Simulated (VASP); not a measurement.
# AlN (P6_3mc) in VASP: a series of runs

The runs below take AlN through vibrations by perturbation theory, elastic constants, with PBE.

All numbers are computed with VASP 6.6.1; they aren't measurements. Logs are shortened: lines on timing, memory, paths and dates and some standing lists are left out, and cuts for length are marked.

## (1) The cell of the first run

Symmetry: P6_3mc, No. 186, hexagonal system. The conventional cell has a = 3.118 Å, b = 3.118 Å, c = 5.029 Å, α = 90.00°, β = 90.00°, γ = 120.00°. Within 2.5 Å of Al (site symmetry 3m) lie 4 N at 1.90 to 1.91 Å. N (site symmetry 3m) has 4 Al at 1.90 to 1.91 Å within 2.5 Å.

## (2) Vibrations by perturbation theory, PBE

Contents of INCAR:

```
PREC     = Accurate       # precision mode
ENCUT    = 520            # plane-wave cutoff, eV
EDIFF    = 1E-8           # SCF threshold, eV
ISMEAR   = 0              # smearing method
SIGMA    = 0.01           # smearing width, eV
LREAL    = F              # projectors in reciprocal space
LASPH    = T              # aspherical terms in the spheres
NELM     = 60             # most SCF steps
ALGO     = Normal         # electronic algorithm
ISIF     = 2              # what is computed and relaxed
LWAVE    = F              # write WAVECAR
LCHARG   = T              # write CHGCAR
GGA      = PE             # functional
NBANDS   = 16             # bands
IBRION   = 8              # ionic algorithm
NSW      = 1              # ionic steps
LEPSILON = T              # dielectric tensor by DFPT
```

Contents of KPOINTS:

```
regular mesh
0
Gamma
  8 8 5
```

Contents of POSCAR:

```
AlN
1.0
    3.1177518598      0.0000000000      0.0000000000
   -1.5588759299      2.7000523133      0.0000000000
    0.0000000000      0.0000000000      5.0289855760
Al N
2 2
Direct
    0.3333333333      0.6666666667      0.0007642481
    0.6666666667      0.3333333333      0.5007642481
    0.3333333333      0.6666666667      0.3812357519
    0.6666666667      0.3333333333      0.8812357519
```

Potentials or basis: VASP PAW PBE potentials, release 64 (Al, N).

Launch:

```bash
cat potpaw_PBE.64/Al/POTCAR potpaw_PBE.64/N/POTCAR > POTCAR
mpirun -np 1 vasp_std > vasp.out
```

OUTCAR:

```text
PREC = Accurate
   ENCUT = 520
   EDIFF = 1E-8
   ISMEAR = 0
   LREAL = F
   LASPH = T
   NELM = 60
   ISIF = 2
   GGA = PE
   IBRION = 8
   NSW = 1
   LEPSILON = T

 ion  position               nearest neighbor table
   1  0.333  0.667  0.001-   4 1.90   4 1.90   4 1.90   3 1.91   2 3.09   2 3.09   2 3.09   2 3.09
                             2 3.09   2 3.09
   2  0.667  0.333  0.501-   3 1.90   3 1.90   3 1.90   4 1.91   1 3.09   1 3.09   1 3.09   1 3.09
                             1 3.09   1 3.09
   3  0.333  0.667  0.381-   2 1.90   2 1.90   2 1.90   1 1.91
   4  0.667  0.333  0.881-   1 1.90   1 1.90   1 1.90   2 1.91

  LATTYP: Found a hexagonal cell.
 ALAT       =     3.1177518598
 C/A-ratio  =     1.6130166229

  Lattice vectors:

 A1 = (   3.1177518598,   0.0000000000,   0.0000000000)
 A2 = (  -1.5588759299,   2.7000523133,   0.0000000000)
 A3 = (   0.0000000000,   0.0000000000,   5.0289855760)

Analysis of symmetry for initial positions (statically):
=====================================================================
 Subroutine PRICEL returns:
 Original cell was already a primitive cell.

 Routine SETGRP: Setting up the symmetry group for a
 hexagonal supercell.

 Subroutine GETGRP returns: Found 12 space group operations
 (whereof  6 operations were pure point group operations)
 out of a pool of 24 trial point group operations.

The static configuration has the point symmetry C_3v.
 The point group associated with its full space group is C_6v.

Analysis of symmetry for dynamics (positions and initial velocities):
=====================================================================
 Subroutine PRICEL returns:
 Original cell was already a primitive cell.

 Routine SETGRP: Setting up the symmetry group for a
 hexagonal supercell.

 Subroutine GETGRP returns: Found 12 space group operations
 (whereof  6 operations were pure point group operations)
 out of a pool of 24 trial point group operations.

The dynamic configuration has the point symmetry C_3v.
 The point group associated with its full space group is C_6v.

 Subroutine INISYM returns: Found 12 space group operations
 (whereof  6 operations are pure point group operations),
 and found     1 'primitive' translations

----------------------------------------------------------------------------------------

                                     Primitive cell

  volume of cell :      42.3345

  direct lattice vectors                    reciprocal lattice vectors
     3.117751860  0.000000000  0.000000000     0.320743935  0.185181597  0.000000000
    -1.558875930  2.700052313  0.000000000     0.000000000  0.370363194  0.000000000
     0.000000000  0.000000000  5.028985576     0.000000000  0.000000000  0.198847260

  length of vectors
     3.117751860  3.117751860  5.028985576     0.370363194  0.370363194  0.198847260

  position of ions in fractional coordinates (direct lattice)
     0.333333333  0.666666667  0.000764248
     0.666666667  0.333333333  0.500764248
     0.333333333  0.666666667  0.381235752
     0.666666667  0.333333333  0.881235752

  ion indices of the primitive-cell ions
[... 649 lines left out ...]
     0.27233  0.00000 -0.00000
     0.00000  0.27233  0.00000
    -0.00000  0.00000 -0.44067

[... ionic steps 4 to 9 ...]

--------------------------------------- Ionic step       10  -------------------------------------------

------------------------ aborting loop because EDIFF is reached ----------------------------------------

[... ionic steps 11 to 11 ...]

--------------------------------------- Ionic step       12  -------------------------------------------

 Free energy of the ion-electron system (eV)
  ---------------------------------------------------
  ---------------------------------------------------
  free energy    TOTEN  =        -0.25380765 eV

  energy without entropy =       -0.25380765

------------------------ aborting loop because EDIFF is reached ----------------------------------------

 INTERNAL STRAIN TENSOR  FOR ION    3  DIRECTION 3   (eV/Angst):
 -----------------------------------------------------------------------------
     5.25168 -0.00000  0.00000
     0.00000  5.25168 -0.00000
     0.00000  0.00000-10.97377

 MACROSCOPIC STATIC DIELECTRIC TENSOR (including local field effects in DFT)
 ------------------------------------------------------
           4.465495     0.000000    -0.000000
          -0.000000     4.465495     0.000000
           0.000000     0.000000     4.692435
 ------------------------------------------------------

 PIEZOELECTRIC TENSOR (including local field effects)  for field in x, y, z        (e  Angst)
          XX          YY          ZZ          XY          YZ          ZX
  --------------------------------------------------------------------------------
  x     0.00000     0.00000     0.00000     0.00000     0.00000     0.90200
  y     0.00000     0.00000     0.00000     0.00000     0.90200     0.00000
  z     0.71958     0.71958    -1.16439     0.00000     0.00000    -0.00000

 PIEZOELECTRIC TENSOR (including local field effects)  for field in x, y, z        (C/m^2)
          XX          YY          ZZ          XY          YZ          ZX
  --------------------------------------------------------------------------------
  x     0.00000     0.00000     0.00000     0.00000     0.00000     0.34137
  y     0.00000     0.00000     0.00000     0.00000     0.34137     0.00000
  z     0.27233     0.27233    -0.44067     0.00000     0.00000    -0.00000

 BORN EFFECTIVE CHARGES (including local field effects) (in |e|, cummulative output)
 ---------------------------------------------------------------------------------
 ion    1
    1     2.51510     0.00000     0.00000
    2    -0.00000     2.51510     0.00000
    3     0.00000    -0.00000     2.67178
 ion    2
    1     2.51510    -0.00000     0.00000
    2    -0.00000     2.51510     0.00000
    3     0.00000    -0.00000     2.67178
 ion    3
    1    -2.51510     0.00000     0.00000
    2     0.00000    -2.51510     0.00000
    3     0.00000    -0.00000    -2.67178
 ion    4
    1    -2.51510     0.00000     0.00000
    2     0.00000    -2.51510     0.00000
    3     0.00000     0.00000    -2.67178

 INTERNAL STRAIN TENSOR FOR ION    4 for displacements in x,y,z  (eV/Angst):
          X           Y           Z          XY          YZ          ZX
  --------------------------------------------------------------------------------
  x     0.00000     0.00000     0.00000    10.03508     0.00000     5.12038
  y    10.03508   -10.03508    -0.00000     0.00000     5.15073     0.00000
  z     5.25168     5.25168   -10.97377     0.00000    -0.00000     0.00000

 SECOND DERIVATIVES (NOT SYMMETRIZED)
 ------------------------------------
               1X          1Y          1Z          2X          2Y          2Z          3X          3Y          3Z          4X          4Y          4Z
  1X   -15.197294    0.000000    0.000000    0.636931    0.000000    0.000000    1.471939    0.000000    0.000000   13.088424   -0.000000    0.000000
  1Y     0.000000  -15.197294    0.000000   -0.000000    0.636931    0.000000   -0.000000    1.471939    0.000000   -0.000000   13.088424    0.000000
  1Z     0.000000   -0.000000  -20.516781    0.000000    0.000000    8.335569    0.000000   -0.000000    5.967322    0.000000    0.000000    6.213891
  2X     0.636931    0.000000    0.000000  -15.197294   -0.000000   -0.000000   13.088424    0.000000    0.000000    1.471939   -0.000000   -0.000000
  2Y     0.000000    0.636931    0.000000    0.000000  -15.197294   -0.000000    0.000000   13.088424    0.000000    0.000000    1.471939    0.000000
  2Z     0.000000    0.000000    8.335569    0.000000    0.000000  -20.516781    0.000000    0.000000    6.213891    0.000000    0.000000    5.967322
  3X     1.472945    0.000000   -0.000000   13.089288    0.000000    0.000000  -15.247500   -0.000000    0.000000    0.685266   -0.000000   -0.000000
  3Y    -0.000000    1.472945    0.000000    0.000000   13.089288    0.000000    0.000000  -15.247500    0.000000    0.000000    0.685266    0.000000
  3Z     0.000000   -0.000000    5.946704    0.000000   -0.000000    6.229110    0.000000    0.000000  -19.027033    0.000000   -0.000000    6.851219
  4X    13.089288    0.000000    0.000000    1.472945   -0.000000    0.000000    0.685266    0.000000    0.000000  -15.247500    0.000000    0.000000
  4Y    -0.000000   13.089288    0.000000    0.000000    1.472945    0.000000   -0.000000    0.685266   -0.000000    0.000000  -15.247500   -0.000000
  4Z     0.000000    0.000000    6.229110   -0.000000    0.000000    5.946704   -0.000000    0.000000    6.851219    0.000000   -0.000000  -19.027033

 Eigenvectors and eigenvalues of the dynamical matrix
 ----------------------------------------------------

   1 f  =   21.255268 THz   133.550786 2PiTHz  708.999415 cm-1    87.904684 meV
             X         Y         Z           dx          dy          dz
     -0.000000  1.800035  0.003843    -0.000000    0.000000   -0.012347
      1.558876  0.900017  2.518336    -0.000000   -0.000000    0.012347
     -0.000000  1.800035  1.917229     0.000000    0.000000   -0.706999
      1.558876  0.900017  4.431722     0.000000   -0.000000    0.706999
[... 71 lines left out ...]
  12 f/i=    0.001889 THz     0.011868 2PiTHz    0.063006 cm-1     0.007812 meV
             X         Y         Z           dx          dy          dz
     -0.000000  1.800035  0.003843     0.000000    0.000000   -0.573700
      1.558876  0.900017  2.518336     0.000000    0.000000   -0.573700
     -0.000000  1.800035  1.917229     0.000000    0.000000   -0.413363
      1.558876  0.900017  4.431722     0.000000    0.000000   -0.413363

--------------------------------------------------------------------------------------------------------

 MACROSCOPIC STATIC DIELECTRIC TENSOR IONIC CONTRIBUTION
 ------------------------------------------------------
           3.713745    -0.000000     0.000000
          -0.000000     3.713745    -0.000000
           0.000000    -0.000000     5.010822
 ------------------------------------------------------

 ELASTIC MODULI CONTR FROM IONIC RELAXATION (kBar)
 Direction    XX          YY          ZZ          XY          YZ          ZX
 --------------------------------------------------------------------------------
 XX        -655.2083    311.4624    359.1887     -0.0000     -0.0000      0.0000
 YY         311.4624   -655.2083    359.1887      0.0000      0.0000     -0.0000
 ZZ         359.1887    359.1887   -750.6503      0.0000     -0.0000      0.0000
 XY          -0.0000      0.0000      0.0000   -483.3354      0.0000     -0.0000
 YZ          -0.0000      0.0000     -0.0000      0.0000   -125.3862      0.0000
 ZX           0.0000     -0.0000      0.0000      0.0000      0.0000   -133.5254
 --------------------------------------------------------------------------------

 PIEZOELECTRIC TENSOR IONIC CONTR  for field in x, y, z        (C/m^2)
          XX          YY          ZZ          XY          YZ          ZX
  --------------------------------------------------------------------------------
  x     0.00000    -0.00000     0.00000    -0.00000     0.00000    -0.66261
  y     0.00000     0.00000    -0.00000     0.00000    -0.64210     0.00000
  z    -0.87323    -0.87323     1.82493    -0.00000     0.00000    -0.00000
```

Wall time 4.6 min (1 thread of Intel Xeon Platinum 8488C (Sapphire Rapids), shared host); peak memory 0.39 GiB.

Results:

| Property | Result |
| --- | --- |
| Electronic dielectric tensor (diagonal) | 4.47, 4.47, 4.69 |
| Born charges (mean of the diagonal) | Al +2.57; N -2.57 e |
| Highest phonon frequency at Γ, LO-TO splitting left out | 709 cm⁻¹ |

Phonon frequencies in cm⁻¹ (negative: imaginary):
```tsv
q point	frequencies
(0.000, 0.000, 0.000)	0 0 0 236 236 539 599 643 643 655 655 709
```

Electronic dielectric tensor:
```
4.47 0.00 0.00
0.00 4.47 0.00
0.00 0.00 4.69
```

Born effective charge tensors (e):
atom 1, Al
```
2.52 0.00 0.00
0.00 2.52 0.00
0.00 0.00 2.67
```
atom 2, Al
```
2.52 0.00 0.00
0.00 2.52 0.00
0.00 0.00 2.67
```
atom 3, N
```
-2.52  0.00  0.00
 0.00 -2.52  0.00
 0.00  0.00 -2.67
```
atom 4, N
```
-2.52  0.00  0.00
 0.00 -2.52  0.00
 0.00  0.00 -2.67
```

## (3) Elastic constants, PBE

Contents of INCAR:

```
PREC     = Accurate       # precision mode
ENCUT    = 600            # plane-wave cutoff, eV
EDIFF    = 1E-8           # SCF threshold, eV
ISMEAR   = 0              # smearing method
SIGMA    = 0.01           # smearing width, eV
LREAL    = F              # projectors in reciprocal space
LASPH    = T              # aspherical terms in the spheres
NELM     = 60             # most SCF steps
ALGO     = Normal         # electronic algorithm
ISIF     = 3              # what is computed and relaxed
LWAVE    = F              # write WAVECAR
LCHARG   = F              # write CHGCAR
GGA      = PE             # functional
IBRION   = 6              # ionic algorithm
NFREE    = 2            
POTIM    = 0.015          # step
NSW      = 1              # ionic steps
```

Contents of KPOINTS:

```
Automatic mesh
0
Gamma
  8 8 5
```

POSCAR is that of step 2.

Potentials or basis: VASP PAW PBE potentials, release 64 (Al, N).

Launch:

```bash
cat potpaw_PBE.64/Al/POTCAR potpaw_PBE.64/N/POTCAR > POTCAR
mpirun -np 1 vasp_std > vasp.out
```

It took 7 min on 1 thread of Intel Xeon Platinum 8488C (Sapphire Rapids), shared host; peak memory 0.31 GiB.

Results (log left out):

```yaml
Voigt_bulk_modulus: 198 GPa
Highest_phonon_frequency_at_Γ_LO-TO_splitting_left_out: 709 cm⁻¹
```

Phonon frequencies in cm⁻¹ (negative: imaginary):
```csv
q point,frequencies
"(0.000, 0.000, 0.000)",0 0 0 236 236 539 600 643 643 656 656 709
```

Elastic tensor in Voigt notation (GPa, in the Cartesian axes of the cell as first typed):
```
380 132  98   0   0   0
132 380  98   0   0   0
 98  98 364   0   0   0
  0   0   0 110   0   0
  0   0   0   0 110   0
  0   0   0   0   0 124
```

Clamped-ion elastic tensor (GPa):
```
447 100  62   0   0   0
100 447  62   0   0   0
 62  62 439   0   0   0
  0   0   0 124   0   0
  0   0   0   0 124   0
  0   0   0   0   0 173
```

Note on the elastic constants: the pressures along x, y and z are 1.4, 1.4 and −0.37 GPa, from the first "in kB" line of OUTCAR. VASP's IBRION = 6 tables leave the pressure out of the nine constants of the upper-left block (C11, C12, …, C33). This is a convention, and it matters only for a stressed cell: the moduli and the test of stability need the slopes of stress against strain, which include it. So each of those nine had the mean of the pressures along its two axes added, and the others, such as C44, are unchanged. For a stress that isn't hydrostatic this is approximate, and the constants may still be off by about 1.8 GPa. That makes C11 380 GPa in place of 379, and the Voigt bulk modulus 198 GPa in place of 197.

## (4) Elastic constants, PBE

This run uses another cell than the first one, of 10.65 Å³/atom.

Contents of INCAR:

```
PREC = Accurate ; ENCUT = 600
EDIFF = 1E-8 ; ISMEAR = 0
SIGMA = 0.01 ; LREAL = False
LASPH = True ; NELM = 60
ALGO = Normal ; ISIF = 3
LWAVE = False ; LCHARG = False
GGA = PE ; IBRION = 6
NFREE = 2 ; POTIM = 0.015
NSW = 1
```

Contents of KPOINTS:

```
regular mesh
0
Gamma
  8 8 5
```

Contents of POSCAR:

```
AlN
1.0
    3.1302729517      0.0000000000      0.0000000000
   -1.5651364758      2.7108958969      0.0000000000
    0.0000000000      0.0000000000      5.0179568193
Al N
2 2
Direct
    0.3333333333      0.6666666667      0.0002259939
    0.6666666667      0.3333333333      0.5002259939
    0.3333333333      0.6666666667      0.3817740061
    0.6666666667      0.3333333333      0.8817740061
```

Launch:

```bash
cat potpaw_PBE.64/Al/POTCAR potpaw_PBE.64/N/POTCAR > POTCAR
mpirun -np 1 vasp_std > vasp.out
```

It took 6.9 min on 1 thread of Intel Xeon Platinum 8488C (Sapphire Rapids), shared host; peak memory 0.32 GiB.

It converged, with:

```yaml
Voigt_bulk_modulus: 193 GPa
Highest_phonon_frequency_at_Γ_LO-TO_splitting_left_out: 706 cm⁻¹
```

Phonon frequencies in cm⁻¹ (negative: imaginary):
```
              q point                                frequencies
(0.000, 0.000, 0.000)  0 0 0 237 237 535 595 637 637 649 649 706
```

Elastic tensor in Voigt notation (GPa, in the Cartesian axes of the cell as first typed):
```
373 127  96   0   0   0
127 373  96   0   0   0
 96  96 353   0   0   0
  0   0   0 112   0   0
  0   0   0   0 112   0
  0   0   0   0   0 123
```

Clamped-ion elastic tensor (GPa):
```
436  95  61   0   0   0
 95 436  61   0   0   0
 61  61 431   0   0   0
  0   0   0 124   0   0
  0   0   0   0 124   0
  0   0   0   0   0 170
```

Note on the elastic constants: here the cell is under a tension of 0.40 GPa (a pressure of −0.40 GPa), so 0.40 GPa was taken from the nine constants of the upper-left block (C11, C12, …, C33).
